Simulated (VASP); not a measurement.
# Fe3PbO4 (Pm-3n) in VASP: single point with PBE

Aim: the single point of Fe3PbO4 with PBE.

Program: VASP 6.6.1. These are calculated values, not measurements. Logs are shortened: lines on timing, memory, paths and dates and some standing lists are left out, and cuts for length are marked.

### 1 The cell of the first run

The structure is cubic, space group Pm-3n (No. 223). The conventional cell has a = 5.806 Å, b = 5.806 Å, c = 5.806 Å, α = 90.00°, β = 90.00°, γ = 90.00°. Within 2.7 Å of Fe (site symmetry -4m2) lie 4 O at 2.05 Å. Pb (site symmetry m-3) has 8 O at 2.51 Å and 12 Fe at 3.25 Å within 3.3 Å. Within 2.7 Å of O (site symmetry 32) lie 3 Fe at 2.05 Å and 2 Pb at 2.51 Å.

### 2 Single point, PBE, collinear spin, ferromagnetic start

File INCAR:

```
PREC     = Accurate       # precision mode
ENCUT    = 600            # plane-wave cutoff, eV
EDIFF    = 1E-6           # SCF threshold, eV
ISMEAR   = 0              # smearing method
SIGMA    = 0.15           # smearing width, eV
LREAL    = F              # projectors in reciprocal space
LASPH    = T              # aspherical terms in the spheres
NELM     = 200            # most SCF steps
ALGO     = Normal         # electronic algorithm
ISIF     = 2              # what is computed and relaxed
LWAVE    = F              # write WAVECAR
LCHARG   = F              # write CHGCAR
ISPIN    = 2              # spin polarisation
MAGMOM   = 4 4 4 4 4 4 0 0 0 0 0 0 0 0 0 0 # initial moments
LORBIT   = 11             # projections on sites
LMAXMIX  = 4              # l up to which the mixer works
GGA      = PE             # functional
NBANDS   = 80             # bands
GGA_COMPAT= F
```

File KPOINTS:

```
Automatic mesh
0
Gamma
  2 2 2
```

File POSCAR:

```
Fe3PbO4
1.0
    5.8055614524      0.0000000000      0.0000000000
    0.0000000000      5.8055614524      0.0000000000
    0.0000000000      0.0000000000      5.8055614524
Fe Pb O
6 2 8
Direct
    0.5000000000      0.7500000000      0.0000000000
    0.2500000000      0.0000000000      0.5000000000
    0.0000000000      0.5000000000      0.2500000000
    0.0000000000      0.5000000000      0.7500000000
    0.5000000000      0.2500000000      0.0000000000
    0.7500000000      0.0000000000      0.5000000000
    0.5000000000      0.5000000000      0.5000000000
    0.0000000000      0.0000000000      0.0000000000
    0.7500000000      0.7500000000      0.7500000000
    0.2500000000      0.7500000000      0.2500000000
    0.2500000000      0.7500000000      0.7500000000
    0.2500000000      0.2500000000      0.2500000000
    0.2500000000      0.2500000000      0.7500000000
    0.7500000000      0.2500000000      0.7500000000
    0.7500000000      0.2500000000      0.2500000000
    0.7500000000      0.7500000000      0.2500000000
```

Potentials or basis: VASP PAW PBE potentials, release 64 (Fe, Pb_d, O).

Started as:

```console
$ cat potpaw_PBE.64/Fe/POTCAR potpaw_PBE.64/Pb_d/POTCAR potpaw_PBE.64/O/POTCAR > POTCAR
$ mpirun -np 1 vasp_std > vasp.out
```

OUTCAR:

```text
PREC = Accurate
   ENCUT = 600
   EDIFF = 1E-6
   ISMEAR = 0
   LREAL = F
   LASPH = T
   NELM = 200
   ISIF = 2
   ISPIN = 2
   LORBIT = 11
   GGA = PE

 ion  position               nearest neighbor table
   1  0.500  0.750  0.000-   9 2.05  10 2.05  11 2.05  16 2.05   5 2.90   5 2.90   8 3.25   7 3.25
                             7 3.25   8 3.25
   2  0.250  0.000  0.500-  10 2.05  11 2.05  12 2.05  13 2.05   6 2.90   6 2.90   8 3.25   8 3.25
                             7 3.25   7 3.25
   3  0.000  0.500  0.250-  10 2.05  12 2.05  15 2.05  16 2.05   4 2.90   4 2.90   8 3.25   7 3.25
                             8 3.25   7 3.25
   4  0.000  0.500  0.750-   9 2.05  11 2.05  13 2.05  14 2.05   3 2.90   3 2.90   8 3.25   7 3.25
                             8 3.25   7 3.25
   5  0.500  0.250  0.000-  12 2.05  13 2.05  14 2.05  15 2.05   1 2.90   1 2.90   8 3.25   7 3.25
                             7 3.25   8 3.25
   6  0.750  0.000  0.500-   9 2.05  14 2.05  15 2.05  16 2.05   2 2.90   2 2.90   8 3.25   8 3.25
                             7 3.25   7 3.25
   7  0.500  0.500  0.500-   9 2.51  10 2.51  11 2.51  12 2.51  13 2.51  14 2.51  15 2.51  16 2.51
                             3 3.25   4 3.25   5 3.25   6 3.25   1 3.25   2 3.25   1 3.25   5 3.25
   8  0.000  0.000  0.000-   9 2.51  10 2.51  11 2.51  12 2.51  13 2.51  14 2.51  15 2.51  16 2.51
                             3 3.25   4 3.25   5 3.25   6 3.25   1 3.25   2 3.25   2 3.25   6 3.25
   9  0.750  0.750  0.750-   1 2.05   4 2.05   6 2.05   7 2.51   8 2.51
  10  0.250  0.750  0.250-   1 2.05   2 2.05   3 2.05   7 2.51   8 2.51
  11  0.250  0.750  0.750-   1 2.05   2 2.05   4 2.05   7 2.51   8 2.51
  12  0.250  0.250  0.250-   2 2.05   3 2.05   5 2.05   7 2.51   8 2.51
  13  0.250  0.250  0.750-   2 2.05   4 2.05   5 2.05   7 2.51   8 2.51
  14  0.750  0.250  0.750-   4 2.05   5 2.05   6 2.05   7 2.51   8 2.51
  15  0.750  0.250  0.250-   3 2.05   5 2.05   6 2.05   7 2.51   8 2.51
  16  0.750  0.750  0.250-   1 2.05   3 2.05   6 2.05   7 2.51   8 2.51

  LATTYP: Found a simple cubic cell.
 ALAT       =     5.8055614524

  Lattice vectors:

 A1 = (   5.8055614524,   0.0000000000,   0.0000000000)
 A2 = (   0.0000000000,   5.8055614524,   0.0000000000)
 A3 = (   0.0000000000,   0.0000000000,   5.8055614524)

Analysis of symmetry for initial positions (statically):
=====================================================================
 Subroutine PRICEL returns:
 Original cell was already a primitive cell.

 Routine SETGRP: Setting up the symmetry group for a
 simple cubic supercell.

 Subroutine GETGRP returns: Found 48 space group operations
 (whereof 24 operations were pure point group operations)
 out of a pool of 48 trial point group operations.

The static configuration has the point symmetry T_h .
 The point group associated with its full space group is O_h .

Analysis of symmetry for dynamics (positions and initial velocities):
=====================================================================
 Subroutine PRICEL returns:
 Original cell was already a primitive cell.

 Routine SETGRP: Setting up the symmetry group for a
 simple cubic supercell.

 Subroutine GETGRP returns: Found 48 space group operations
 (whereof 24 operations were pure point group operations)
 out of a pool of 48 trial point group operations.

The dynamic configuration has the point symmetry T_h .
 The point group associated with its full space group is O_h .

Analysis of structural, dynamic, and magnetic symmetry:
=====================================================================
 Subroutine PRICEL returns:
 Original cell was already a primitive cell.

 Routine SETGRP: Setting up the symmetry group for a
 simple cubic supercell.

 Subroutine GETGRP returns: Found 48 space group operations
 (whereof 24 operations were pure point group operations)
 out of a pool of 48 trial point group operations.

The overall configuration has the point symmetry T_h .
 The point group associated with its full space group is O_h .

 Subroutine INISYM returns: Found 48 space group operations
 (whereof 24 operations are pure point group operations),
 and found     1 'primitive' translations

----------------------------------------------------------------------------------------

                                     Primitive cell

  volume of cell :     195.6738

  direct lattice vectors                    reciprocal lattice vectors
     5.805561452  0.000000000  0.000000000     0.172248629  0.000000000  0.000000000
     0.000000000  5.805561452  0.000000000     0.000000000  0.172248629  0.000000000
     0.000000000  0.000000000  5.805561452     0.000000000  0.000000000  0.172248629

  length of vectors
     5.805561452  5.805561452  5.805561452     0.172248629  0.172248629  0.172248629

[... 65 lines left out ...]
  0.000000  0.000000  0.000000      1.000000
  0.500000  0.000000  0.000000      3.000000
  0.500000  0.500000  0.000000      3.000000
  0.500000  0.500000  0.500000      1.000000
   k-points           NKPTS =      4   k-points in BZ     NKDIM =      4   number of bands    NBANDS=     80
   number of dos      NEDOS =    301   number of ions     NIONS =     16
   total plane-waves  NPLWV = 110592
   dimension x,y,z NGX =    48 NGY =   48 NGZ =   48
   dimension x,y,z NGXF=    96 NGYF=   96 NGZF=   96
   ions per type =               6   2   8
   NGX,Y,Z   is equivalent  to a cutoff of  13.75, 13.75, 13.75 a.u.
   NGXF,Y,Z  is equivalent  to a cutoff of  27.49, 27.49, 27.49 a.u.
 SYSTEM =  unknown system
   PREC   = accura    normal or accurate (medium, high low for compatibility)
   ISTART =      0    job   : 0-new  1-cont  2-samecut
   ICHARG =      2    charge: 1-file 2-atom 10-const
   ISPIN  =      2    spin polarized calculation?
   LNONCOLLINEAR =      F non collinear calculations
   LSORBIT =      F    spin-orbit coupling
   LASPH  =      T    aspherical Exc in radial PAW
   ENCUT  =  600.0 eV  44.10 Ry    6.64 a.u.  11.60 11.60 11.60*2*pi/ulx,y,z
   NELM   =    200;   NELMIN=  2; NELMDL= -5     # of ELM steps
   EDIFF  = 0.1E-05   stopping-criterion for ELM
   LREAL  =      F    real-space projection
   EDIFFG = 0.1E-04   stopping-criterion for IOM
   NSW    =      0    number of steps for IOM
   IBRION =     -1    ionic relax: 0-MD 1-quasi-New 2-CG
   NFREE  =      0    steps in history (QN), initial steepest desc. (CG)
   ISIF   =      2    stress and relaxation
   ISYM   =      2    0-nonsym 1-usesym 2-fastsym
   POTIM  = 0.5000    time-step for ionic-motion
   TEBEG  =    0.0;   TEEND  =   0.0 temperature during run
   PSTRESS=    0.0 pullay stress
   NELECT =     124.0000    total number of electrons
   NUPDOWN=      -1.0000    fix difference up-down
   EMIN   =  10.00;   EMAX   =-10.00  energy-range for DOS
   EFERMI =   0.00;   METHOD = LEGACY
   ISMEAR =     0;   SIGMA  =   0.15  broadening in eV -4-tet -1-fermi 0-gaus
   EFERMI_NEDOS =   21; number of points for ismear=-14 and -15
   IALGO  =     38    algorithm
   IMIX   =      4    mixing-type and parameters
     AMIX     =   0.40;   BMIX     =  1.00
     AMIX_MAG =   1.60;   BMIX_MAG =  1.00
  volume/ion in A,a.u.               =      12.23        82.53
  Fermi-wavevector in a.u.,A,eV,Ry     =   1.406170  2.657276 26.902992  1.977314
  Thomas-Fermi vector in A             =   2.528557
   LORBIT       =     11    0 simple, 1 ext, 2 COOP (PROOUT), +10 PAW based schemes
   GGA     = PE    functional components
   LHFCALC =     F    Hartree Fock is set to
   AEXX    =    0.0000 exact exchange contribution
   IVDW    =     0    specifies the selected vdW correction
   LEPSILON=     F    determine dielectric tensor
   LRPA    =     F    only Hartree local field effects (RPA)
 spin polarized calculation
 Gauss-broadening in eV      SIGMA  =   0.15
  energy-cutoff  :      600.00
  volume of cell :      195.67
 maximum number of plane-waves:      6619
 NGX is ok and might be reduce to    48

 number of electron     123.9999904 magnetization      20.5103186

 Free energy of the ion-electron system (eV)
  ---------------------------------------------------
  ext. energy  EPLUGINS =         0.00000000
  ---------------------------------------------------
  free energy    TOTEN  =      -109.14523794 eV

  energy without entropy =     -108.96113568  energy(sigma->0) =     -109.05318681

 E-fermi :   5.7686     XC(G=0): -11.4930

 val. band max:        5.7460141390   @ k =   0.0000   0.0000   0.0000
 cond. band min:       5.7959543951   @ k =   0.0000   0.0000   0.0000
 fundamental gap:      0.0499402561
 Fermi energy:         5.7685686966

 spin component 1

 k-point     1 :       0.0000    0.0000    0.0000
  band No.  band energies     occupation
      1     -13.9289      1.00000
      2     -13.1256      1.00000
      3     -13.1256      1.00000
      4     -13.1256      1.00000
      5     -12.9705      1.00000
      6     -12.9705      1.00000
[... 297 lines left out ...]
     73       5.0099      1.00000
     74       5.0099      1.00000
 Fermi energy:         5.7685686966

 spin component 2

 k-point     1 :       0.0000    0.0000    0.0000
  band No.  band energies     occupation
      1     -13.6886      1.00000
      2     -12.8810      1.00000
      3     -12.8810      1.00000
      4     -12.8810      1.00000
      5     -12.7493      1.00000
      6     -12.7493      1.00000
[... 297 lines left out ...]
     73       7.6205      0.00000
     74       7.6205      0.00000
 [bands above 74 left out]

------------------------ aborting loop because EDIFF is reached ----------------------------------------

  FORCE on cell =-STRESS in cart. coord.  units (eV):
  Direction    XX          YY          ZZ          XY          YZ          ZX
  --------------------------------------------------------------------------------------
  -------------------------------------------------------------------------------------
  Total        0.5476694      0.5476694      0.5476694     -0.0000000      0.0000000      0.0000000
  in kB        4.4843180      4.4843180      4.4843180     -0.0000000      0.0000000      0.0000000
  external PRESSURE =       4.4843180 kB  Pullay stress =       0.0000000 kB

 VOLUME and BASIS-vectors are now :
 -----------------------------------------------------------------------------
  energy-cutoff  :      600.00
  volume of cell :      195.67
      direct lattice vectors                 reciprocal lattice vectors
     5.805561452  0.000000000  0.000000000     0.172248629  0.000000000  0.000000000
     0.000000000  5.805561452  0.000000000     0.000000000  0.172248629  0.000000000
     0.000000000  0.000000000  5.805561452     0.000000000  0.000000000  0.172248629

 POSITION                                       TOTAL-FORCE (eV/Angst)
 -----------------------------------------------------------------------------------
      2.90278      4.35417      0.00000         0.000000     -0.000000     -0.000000
      1.45139      0.00000      2.90278        -0.000000      0.000000     -0.000000
      0.00000      2.90278      1.45139         0.000000      0.000000      0.000000
      0.00000      2.90278      4.35417        -0.000000      0.000000     -0.000000
      2.90278      1.45139      0.00000        -0.000000      0.000000      0.000000
      4.35417      0.00000      2.90278         0.000000      0.000000      0.000000
[... 8 lines left out ...]
      4.35417      1.45139      1.45139         0.000000     -0.000000     -0.000000
      4.35417      4.35417      1.45139        -0.000000     -0.000000     -0.000000
 -----------------------------------------------------------------------------------
    total drift:                               -0.000000     -0.000000     -0.000000

  FREE ENERGIE OF THE ION-ELECTRON SYSTEM (eV)
  ---------------------------------------------------
  free  energy   TOTEN  =      -109.1452379393 eV

  energy  without entropy=     -108.9611356849  energy(sigma->0) =     -109.05318681

 total charge

# of ion       s       p       d       tot
------------------------------------------
    1        0.354   0.373   6.045   6.772
    2        0.354   0.373   6.045   6.772
    3        0.354   0.373   6.045   6.772
    4        0.354   0.373   6.045   6.772
    5        0.354   0.373   6.045   6.772
    6        0.354   0.373   6.045   6.772
[... 8 lines left out ...]
   15        1.571   3.394   0.000   4.965
   16        1.571   3.394   0.000   4.965
--------------------------------------------------
tot         17.713  30.375  56.077 104.165

 magnetization (x)

# of ion       s       p       d       tot
------------------------------------------
    1        0.013   0.013   3.172   3.198
    2        0.013   0.013   3.172   3.198
    3        0.013   0.013   3.172   3.198
    4        0.013   0.013   3.172   3.198
    5        0.013   0.013   3.172   3.198
    6        0.013   0.013   3.172   3.198
[... 8 lines left out ...]
   15        0.013   0.111   0.000   0.124
   16        0.013   0.111   0.000   0.124
--------------------------------------------------
tot          0.187   0.945  19.030  20.162
```

It took 7.7 min on 1 thread of Oxide Virtual Turin-like, shared host; peak memory 0.43 GiB.

What came out:

```yaml
Free_energy: -109.1452 eV
Pressure: 0.4 GPa
Net_moment: 20.51 μB per cell
Site_moments: Fe +3.20; Pb -0.01; O +0.12 μB
Valence_electrons_inside_the_program's_atomic_spheres: Fe 6.77; Pb 11.91; O 4.96
```

Caveat: the k points lie up to 0.54 Å⁻¹ apart; spin-orbit coupling is left out, which moves the levels of the heavy elements; semilocal functionals often make such compounds metallic where correlation or magnetic order opens a gap, which also shifts bond lengths; the run started ferromagnetic, and an antiferromagnetic order may lie lower in energy. With open d or f shells a metallic result of PBE can be an artefact of self-interaction; +U or a hybrid may open a gap.
